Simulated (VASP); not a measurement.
# Hf2Si (I4/mcm) in VASP: further runs

The runs below take Hf2Si through relaxation of cell and atoms, single point, with PBEsol.

All numbers are computed with VASP 6.6.1; they aren't measurements. Logs are shortened: lines on timing, memory, paths and dates and some standing lists are left out, and cuts for length are marked.

## Step 1: The cell of the first run

The structure is tetragonal, space group I4/mcm (No. 140). Conventional cell: a = 6.551 Å, b = 6.551 Å, c = 5.166 Å, α = 90.00°, β = 90.00°, γ = 90.00°. Hf (site symmetry m2m) has 4 Si at 2.79 Å and 11 Hf at 2.90 to 3.50 Å within 3.7 Å. Si (site symmetry 422) has 2 Si at 2.58 Å and 8 Hf at 2.79 Å within 3.4 Å.

## Step 2: Relaxation of cell and atoms, PBEsol

File INCAR:

```
SYSTEM = Hf2Si
PREC     = Accurate       ! precision mode
ENCUT    = 600            ! plane-wave cutoff, eV
EDIFF    = 1E-7           ! SCF threshold, eV
ISMEAR   = 0              ! smearing method
SIGMA    = 0.1            ! smearing width, eV
LREAL    = .FALSE.        ! projectors in reciprocal space
LASPH    = .TRUE.         ! aspherical terms in the spheres
NELM     = 100            ! most SCF steps
ALGO     = Fast           ! electronic algorithm
ISIF     = 3              ! what is computed and relaxed
LWAVE    = .FALSE.        ! write WAVECAR
LCHARG   = .FALSE.        ! write CHGCAR
GGA      = PS             ! functional
IBRION   = 2              ! ionic algorithm
NSW      = 100            ! ionic steps
EDIFFG   = -0.005         ! ionic threshold
```

File KPOINTS:

```
Automatic mesh
0
G
  10 10 10
  0 0 0
```

File POSCAR:

```
Hf2Si
1.0
   -3.2753522240      3.2753522240      2.5828233930
    3.2753522240     -3.2753522240      2.5828233930
    3.2753522240      3.2753522240     -2.5828233930
Hf Si
4 2
Direct
    0.8435136200      0.6564863800      0.5000000000
    0.3435136200      0.8435136200      0.1870272400
    0.1564863800      0.3435136200      0.5000000000
    0.6564863800      0.1564863800      0.8129727600
    0.7500000000      0.7500000000      0.0000000000
    0.2500000000      0.2500000000      0.0000000000
```

Potentials or basis: VASP PAW PBE potentials, release 64 (Hf_pv, Si).

On the command line:

```sh
> cat potpaw_PBE.64/Hf_pv/POTCAR potpaw_PBE.64/Si/POTCAR > POTCAR
> mpirun -np 1 vasp_std > vasp.out
```

OUTCAR:

```text
SYSTEM = Hf2Si
   PREC = Accurate
   ENCUT = 600
   EDIFF = 1E-7
   ISMEAR = 0
   LREAL = .FALSE.
   LASPH = .TRUE.
   NELM = 100
   ISIF = 3
   GGA = PS
   IBRION = 2
   NSW = 100
   EDIFFG = -0.005

 ion  position               nearest neighbor table
   1  0.844  0.656  0.500-   6 2.79   5 2.79   5 2.79   6 2.79   3 2.90   3 3.11   3 3.11   4 3.30
                             2 3.30   4 3.30   2 3.30   4 3.50   2 3.50   2 3.50   4 3.50
   2  0.344  0.844  0.187-   5 2.79   6 2.79   6 2.79   5 2.79   4 2.90   4 3.11   4 3.11   1 3.30
                             3 3.30   3 3.30   1 3.30   1 3.50   3 3.50   1 3.50   3 3.50
   3  0.156  0.344  0.500-   5 2.79   6 2.79   6 2.79   5 2.79   1 2.90   1 3.11   1 3.11   4 3.30
                             2 3.30   4 3.30   2 3.30   4 3.50   2 3.50   4 3.50   2 3.50
   4  0.656  0.156  0.813-   5 2.79   6 2.79   6 2.79   5 2.79   2 2.90   2 3.11   2 3.11   1 3.30
                             3 3.30   3 3.30   1 3.30   1 3.50   3 3.50   1 3.50   3 3.50
   5  0.750  0.750  0.000-   6 2.58   6 2.58   2 2.79   4 2.79   4 2.79   2 2.79   1 2.79   1 2.79
                             3 2.79   3 2.79
   6  0.250  0.250  0.000-   5 2.58   5 2.58   2 2.79   4 2.79   4 2.79   2 2.79   3 2.79   1 2.79
                             1 2.79   3 2.79

  LATTYP: Found a body centered tetragonal cell.
 ALAT       =     6.5507044480
 C/A-ratio  =     0.7885635548

  Lattice vectors:

 A1 = (  -3.2753522240,   3.2753522240,   2.5828233930)
 A2 = (   3.2753522240,  -3.2753522240,   2.5828233930)
 A3 = (   3.2753522240,   3.2753522240,  -2.5828233930)

Analysis of symmetry for initial positions (statically):
=====================================================================
 Subroutine PRICEL returns:
 Original cell was already a primitive cell.

 Routine SETGRP: Setting up the symmetry group for a
 body centered tetragonal supercell.

 Subroutine GETGRP returns: Found 16 space group operations
 (whereof  8 operations were pure point group operations)
 out of a pool of 16 trial point group operations.

The static configuration has the point symmetry C_4h.
 The point group associated with its full space group is D_4h.

Analysis of symmetry for dynamics (positions and initial velocities):
=====================================================================
 Subroutine PRICEL returns:
 Original cell was already a primitive cell.

 Routine SETGRP: Setting up the symmetry group for a
 body centered tetragonal supercell.

 Subroutine GETGRP returns: Found 16 space group operations
 (whereof  8 operations were pure point group operations)
 out of a pool of 16 trial point group operations.

The dynamic configuration has the point symmetry C_4h.
 The point group associated with its full space group is D_4h.

 Subroutine INISYM returns: Found 16 space group operations
 (whereof  8 operations are pure point group operations),
 and found     1 'primitive' translations

----------------------------------------------------------------------------------------

                                     Primitive cell

  volume of cell :     110.8334

  direct lattice vectors                    reciprocal lattice vectors
    -3.275352224  3.275352224  2.582823393     0.000000000  0.152655338  0.193586600
     3.275352224 -3.275352224  2.582823393     0.152655338  0.000000000  0.193586600
     3.275352224  3.275352224 -2.582823393     0.152655338  0.152655338  0.000000000

  length of vectors
     5.303474433  5.303474433  5.303474433     0.246534833  0.246534833  0.215887249

  position of ions in fractional coordinates (direct lattice)
     0.843513620  0.656486380  0.500000000
     0.343513620  0.843513620  0.187027240
     0.156486380  0.343513620  0.500000000
     0.656486380  0.156486380  0.812972760
     0.750000000  0.750000000  0.000000000
     0.250000000  0.250000000  0.000000000

  ion indices of the primitive-cell ions
   primitive index   ion index
                 1           1
                 2           2
                 3           3
                 4           4
                 5           5
                 6           6

----------------------------------------------------------------------------------------

 KPOINTS: Automatic mesh

Automatic generation of k-mesh.
 Grid dimensions read from file:
 generate k-points for:   10   10   10

 Generating k-lattice:

  Cartesian coordinates                     Fractional coordinates (reciprocal lattice)
     0.000000000  0.015265534  0.019358660     0.100000000 -0.000000000  0.000000000
     0.015265534  0.000000000  0.019358660    -0.000000000  0.100000000  0.000000000
     0.015265534  0.015265534  0.000000000     0.000000000  0.000000000  0.100000000

  Length of vectors
     0.024653483  0.024653483  0.021588725

  Shift w.r.t. Gamma in fractional coordinates (k-lattice)
     0.000000000  0.000000000  0.000000000

 Subroutine IBZKPT returns following result:
 ===========================================

 Found    102 irreducible k-points:

 Following reciprocal coordinates:
            Coordinates               Weight
  0.000000  0.000000  0.000000      1.000000
  0.100000  0.000000 -0.000000      8.000000
  0.200000  0.000000 -0.000000      8.000000
  0.300000  0.000000 -0.000000      8.000000
  0.400000  0.000000 -0.000000      8.000000
  0.500000  0.000000 -0.000000      4.000000
[... 16 lines left out ...]
  0.300000  0.300000 -0.000000      8.000000
  0.400000  0.300000 -0.000000     16.000000
 [... further k-points ...]
   k-points           NKPTS =    102   k-points in BZ     NKDIM =    102   number of bands    NBANDS=     28
   number of dos      NEDOS =    301   number of ions     NIONS =      6
   total plane-waves  NPLWV =  74088
   dimension x,y,z NGX =    42 NGY =   42 NGZ =   42
   dimension x,y,z NGXF=    84 NGYF=   84 NGZF=   84
   ions per type =               4   2
   NGX,Y,Z   is equivalent  to a cutoff of  13.17, 13.17, 13.17 a.u.
   NGXF,Y,Z  is equivalent  to a cutoff of  26.33, 26.33, 26.33 a.u.
 SYSTEM =  Hf2Si
   PREC   = accura    normal or accurate (medium, high low for compatibility)
   ISTART =      0    job   : 0-new  1-cont  2-samecut
   ICHARG =      2    charge: 1-file 2-atom 10-const
   ISPIN  =      1    spin polarized calculation?
   LNONCOLLINEAR =      F non collinear calculations
   LSORBIT =      F    spin-orbit coupling
   LASPH  =      T    aspherical Exc in radial PAW
   ENCUT  =  600.0 eV  44.10 Ry    6.64 a.u.  10.59 10.59 10.59*2*pi/ulx,y,z
   NELM   =    100;   NELMIN=  2; NELMDL= -5     # of ELM steps
   EDIFF  = 0.1E-06   stopping-criterion for ELM
   LREAL  =      F    real-space projection
   EDIFFG = -.5E-02   stopping-criterion for IOM
   NSW    =    100    number of steps for IOM
   IBRION =      2    ionic relax: 0-MD 1-quasi-New 2-CG
   NFREE  =      1    steps in history (QN), initial steepest desc. (CG)
   ISIF   =      3    stress and relaxation
   ISYM   =      2    0-nonsym 1-usesym 2-fastsym
   POTIM  = 0.5000    time-step for ionic-motion
   TEBEG  =    0.0;   TEEND  =   0.0 temperature during run
   PSTRESS=    0.0 pullay stress
   NELECT =      48.0000    total number of electrons
   NUPDOWN=      -1.0000    fix difference up-down
   EMIN   =  10.00;   EMAX   =-10.00  energy-range for DOS
   EFERMI =   0.00;   METHOD = LEGACY
   ISMEAR =     0;   SIGMA  =   0.10  broadening in eV -4-tet -1-fermi 0-gaus
   EFERMI_NEDOS =   21; number of points for ismear=-14 and -15
   IALGO  =     68    algorithm
   IMIX   =      4    mixing-type and parameters
     AMIX     =   0.40;   BMIX     =  1.00
     AMIX_MAG =   1.60;   BMIX_MAG =  1.00
  volume/ion in A,a.u.               =      18.47       124.66
  Fermi-wavevector in a.u.,A,eV,Ry     =   1.238602  2.340618 20.873162  1.534134
  Thomas-Fermi vector in A             =   2.373120
   LORBIT       =      0    0 simple, 1 ext, 2 COOP (PROOUT), +10 PAW based schemes
   GGA     = PS    functional components
   LHFCALC =     F    Hartree Fock is set to
   AEXX    =    0.0000 exact exchange contribution
   IVDW    =     0    specifies the selected vdW correction
   LEPSILON=     F    determine dielectric tensor
   LRPA    =     F    only Hartree local field effects (RPA)
 conjugate gradient relaxation of ions
 non-spin polarized calculation
 RMM-DIIS sequential band-by-band and
 Gauss-broadening in eV      SIGMA  =   0.10
  energy-cutoff  :      600.00
  volume of cell :      110.83
 maximum number of plane-waves:      3727
   NGX = 21   NGY = 21   NGZ = 21

--------------------------------------- Ionic step        1  -------------------------------------------

 number of electron      48.0000005 magnetization

 Free energy of the ion-electron system (eV)
  ---------------------------------------------------
  ext. energy  EPLUGINS =         0.00000000
  ---------------------------------------------------
  free energy    TOTEN  =       -58.28853137 eV

  energy without entropy =      -58.27684492  energy(sigma->0) =      -58.28268814

------------------------ aborting loop because EDIFF is reached ----------------------------------------

  FORCE on cell =-STRESS in cart. coord.  units (eV):
  Direction    XX          YY          ZZ          XY          YZ          ZX
  --------------------------------------------------------------------------------------
  -------------------------------------------------------------------------------------
  Total       -1.8335076     -1.8335076     -1.6927759      0.0000000      0.0000000      0.0000000
  in kB      -26.5046812    -26.5046812    -24.4703018      0.0000000      0.0000000      0.0000000
  external PRESSURE =     -25.8265547 kB  Pullay stress =       0.0000000 kB
[... 305 lines left out ...]
  energy  without entropy=      -58.2930530280  energy(sigma->0) =      -58.29885272

--------------------------------------- Ionic step        9  -------------------------------------------

 number of electron      48.0000003 magnetization

 Free energy of the ion-electron system (eV)
  ---------------------------------------------------
  ext. energy  EPLUGINS =         0.00000000
  ---------------------------------------------------
  free energy    TOTEN  =       -58.30465804 eV

  energy without entropy =      -58.29306386  energy(sigma->0) =      -58.29886095

 E-fermi :   6.1090     XC(G=0): -11.7298

 val. band max:        6.0976788861   @ k =   0.5000   0.1000  -0.0000
 cond. band min:       6.1090550292   @ k =   0.2000   0.2000   0.2000
 fundamental gap:      0.0113761431
 Fermi energy:         6.1089963625

 k-point     1 :       0.0000    0.0000    0.0000
  band No.  band energies     occupation
      1     -24.1112      2.00000
      2     -24.1000      2.00000
      3     -23.9771      2.00000
      4     -23.9771      2.00000
      5     -23.9429      2.00000
      6     -23.9429      2.00000
[... 733 lines left out ...]
     27       7.9744      0.00000
     28       8.4391      0.00000

 [... further k-points ...]

------------------------ aborting loop because EDIFF is reached ----------------------------------------

  FORCE on cell =-STRESS in cart. coord.  units (eV):
  Direction    XX          YY          ZZ          XY          YZ          ZX
  --------------------------------------------------------------------------------------
  -------------------------------------------------------------------------------------
  Total       -0.0046131     -0.0046131     -0.0224179      0.0000000      0.0000000      0.0000000
  in kB       -0.0678750     -0.0678750     -0.3298449      0.0000000      0.0000000      0.0000000
  external PRESSURE =      -0.1551983 kB  Pullay stress =       0.0000000 kB
[... 21 lines left out ...]
  FREE ENERGIE OF THE ION-ELECTRON SYSTEM (eV)
  ---------------------------------------------------
  free  energy   TOTEN  =       -58.3046580413 eV

  energy  without entropy=      -58.2930638558  energy(sigma->0) =      -58.29886095

 reached required accuracy - stopping structural energy minimisation
```

Wall time 18 min (1 thread of Intel Xeon 6975P-C (Granite Rapids), shared host); peak memory 0.5 GiB.

What came out:

* Free energy: -58.3047 eV
* Relaxed volume: 18.15 Å³/atom
* Relaxed cell: a = 5.271 Å, b = 5.271 Å, c = 5.271 Å, α = 103.76°, β = 103.76°, γ = 121.63°
* Space group after relaxing (to 0.1 Å): I4/mcm (No. 140)
* Energy gained by relaxing: 2.7 meV/atom
* Ionic steps: 9
* Pressure after relaxing: 0.0 GPa
* Band gap on the k mesh: zero (bands 24 and 25 overlap by 0.81 eV)

Forces on the atoms (eV/Å):
```
Hf   0.002 -0.002  0.000
Hf  -0.002 -0.002  0.000
Hf  -0.002  0.002  0.000
Hf   0.002  0.002  0.000
Si   0.000  0.000  0.000
Si   0.000  0.000  0.000
```

The path:
```
step  energy change (eV)  largest force (eV/Å)  pressure (GPa)  volume (Å³)
   1              0.0000                0.0339           -2.58       110.83
   2              0.0183                0.0169            4.08       106.13
   3             -0.0160                0.0158           -0.01       108.89
   4             -0.0160                0.0153            0.04       108.86
   5             -0.0161                0.0061            0.04       108.86
   6             -0.0161                0.0044            0.04       108.86
   7             -0.0161                0.0039            0.04       108.86
   8             -0.0161                0.0004           -0.05       108.93
   9             -0.0161                0.0024           -0.02       108.89
```

Final structure:
```
Hf Si
1.0
    -3.25430    3.25430    2.57053
     3.25430   -3.25430    2.57053
     3.25430    3.25430   -2.57053
Hf Si
4 2
Direct
  0.84334 0.65666 0.50000
  0.34334 0.84334 0.18668
  0.15666 0.34334 0.50000
  0.65666 0.15666 0.81332
  0.75000 0.75000 0.00000
  0.25000 0.25000 0.00000
```

Caveat: the PAW data sets were made with another functional, which shifts forces and pressure a little; spin-orbit coupling is left out, which moves the levels of the heavy elements.

## Step 3: Single point, PBEsol

This run uses another cell than the first one, of 17.71 Å³/atom.

File INCAR:

```
PREC     = Accurate       # precision mode
ENCUT    = 520            # plane-wave cutoff, eV
EDIFF    = 1E-7           # SCF threshold, eV
ISMEAR   = 0              # smearing method
SIGMA    = 0.1            # smearing width, eV
LREAL    = False          # projectors in reciprocal space
LASPH    = True           # aspherical terms in the spheres
NELM     = 60             # most SCF steps
ALGO     = Fast           # electronic algorithm
ISIF     = 2              # what is computed and relaxed
LWAVE    = False          # write WAVECAR
LCHARG   = False          # write CHGCAR
GGA      = PS             # functional
NBANDS   = 33             # bands
```

File KPOINTS:

```
Automatic mesh
0
Gamma
  10 10 10
```

File POSCAR:

```
Hf2Si
1.0
   -3.2270698566      3.2270698566      2.5506226721
    3.2270698566     -3.2270698566      2.5506226721
    3.2270698566      3.2270698566     -2.5506226721
Hf Si
4 2
Direct
    0.8433469202      0.6566530798      0.5000000000
    0.3433469202      0.8433469202      0.1866938404
    0.1566530798      0.3433469202      0.5000000000
    0.6566530798      0.1566530798      0.8133061596
    0.7500000000      0.7500000000      0.0000000000
    0.2500000000      0.2500000000      0.0000000000
```

Potentials or basis: VASP PAW PBE potentials, release 64 (Hf_pv, Si).

On the command line:

```sh
> cat potpaw_PBE.64/Hf_pv/POTCAR potpaw_PBE.64/Si/POTCAR > POTCAR
> mpirun -np 1 vasp_std > vasp.out
```

It took 3.1 min on 1 thread of Intel Xeon 6975P-C (Granite Rapids), shared host; peak memory 0.41 GiB.

The run converged. Its results:

| Quantity | Value |
| --- | --- |
| Free energy | -58.2716 eV |
| Pressure | 3.9 GPa |
| Largest force | 0.012 eV/Å |
| Band gap on the k mesh | zero (bands 24 and 25 overlap by 0.84 eV) |

Forces on the atoms (eV/Å):
```
Hf  -0.009  0.009  0.000
Hf   0.009  0.009  0.000
Hf   0.009 -0.009  0.000
Hf  -0.009 -0.009  0.000
Si   0.000  0.000  0.000
Si   0.000  0.000  0.000
```

Levels at points of the mesh, in eV from the Fermi level:
```
           k point  band 22  band 23  band 24  band 25  band 26  band 27
(0.00, 0.00, 0.00)    -1.32    -1.03    -0.89     2.09     2.14     2.15
(0.50, 0.00, 0.00)    -0.75    -0.56    -0.56     0.24     0.24     2.03
(0.50, 0.50, 0.00)    -1.11    -0.62    -0.38     1.32     1.40     1.71
(0.50, 0.50, 0.50)    -0.46     0.02     0.34     0.37     0.37     1.33
```

Caveat: the cell stands under pressure; the PAW data sets were made with another functional, which shifts forces and pressure a little; spin-orbit coupling is left out, which moves the levels of the heavy elements.

## Step 4: Single point, PBEsol

This run uses another cell than the first one, of 18.05 Å³/atom.

File INCAR:

```
SYSTEM = Hf2Si
PREC = Accurate
ENCUT = 520
EDIFF = 1E-7
ISMEAR = 0
SIGMA = 0.1
LREAL = .False.
LASPH = .True.
NELM = 60
ALGO = Fast
ISIF = 2
LWAVE = .False.
LCHARG = .True.
GGA = PS
LELF = .True.
LVHAR = .True.
NBANDS = 33
```

File KPOINTS:

```
regular mesh
0
Gamma
  10 10 10
  0 0 0
```

File POSCAR:

```
Hf2Si
1.0
   -3.2480553609      3.2480553609      2.5661168553
    3.2480553609     -3.2480553609      2.5661168553
    3.2480553609      3.2480553609     -2.5661168553
Hf Si
4 2
Direct
    0.8433045840      0.6566954160      0.5000000000
    0.3433045840      0.8433045840      0.1866091680
    0.1566954160      0.3433045840      0.5000000000
    0.6566954160      0.1566954160      0.8133908320
    0.7500000000      0.7500000000      0.0000000000
    0.2500000000      0.2500000000      0.0000000000
```

On the command line:

```sh
> cat potpaw_PBE.64/Hf_pv/POTCAR potpaw_PBE.64/Si/POTCAR > POTCAR
> mpirun -np 1 vasp_std > vasp.out
```

Run time: 3.1 min. Hardware: 1 thread of Intel Xeon 6975P-C (Granite Rapids), shared host; peak memory 0.44 GiB.

It converged, with:

- Free energy: -58.3017 eV
- Pressure: 0.8 GPa
- Largest force: 0.006 eV/Å
- Band gap on the k mesh: zero (bands 24 and 25 overlap by 0.82 eV)

Forces in eV/Å, atoms in the order of the input:
```
Hf  -0.004  0.004  0.000
Hf   0.004  0.004  0.000
Hf   0.004 -0.004  0.000
Hf  -0.004 -0.004  0.000
Si   0.000  0.000  0.000
Si   0.000  0.000  0.000
```

Levels at points of the mesh, in eV from the Fermi level:
| k point | band 20 | band 21 | band 22 | band 23 | band 24 | band 25 | band 26 | band 27 | band 28 | band 29 |
| --- | --- | --- | --- | --- | --- | --- | --- | --- | --- | --- |
| (0.00, 0.00, 0.00) | -1.37 | -1.30 | -1.30 | -1.01 | -0.89 | 2.07 | 2.09 | 2.11 | 2.59 | 2.59 |
| (0.50, 0.00, 0.00) | -1.11 | -0.74 | -0.74 | -0.54 | -0.54 | 0.22 | 0.22 | 2.00 | 2.00 | 3.30 |
| (0.50, 0.50, 0.00) | -2.19 | -1.46 | -1.09 | -0.64 | -0.40 | 1.31 | 1.37 | 1.69 | 2.15 | 2.99 |
| (0.50, 0.50, 0.50) | -2.06 | -0.91 | -0.45 | 0.02 | 0.33 | 0.37 | 0.37 | 1.33 | 1.44 | 1.75 |

Caveat: the PAW data sets were made with another functional, which shifts forces and pressure a little; spin-orbit coupling is left out, which moves the levels of the heavy elements.

(Continued in part 2 of 2.)
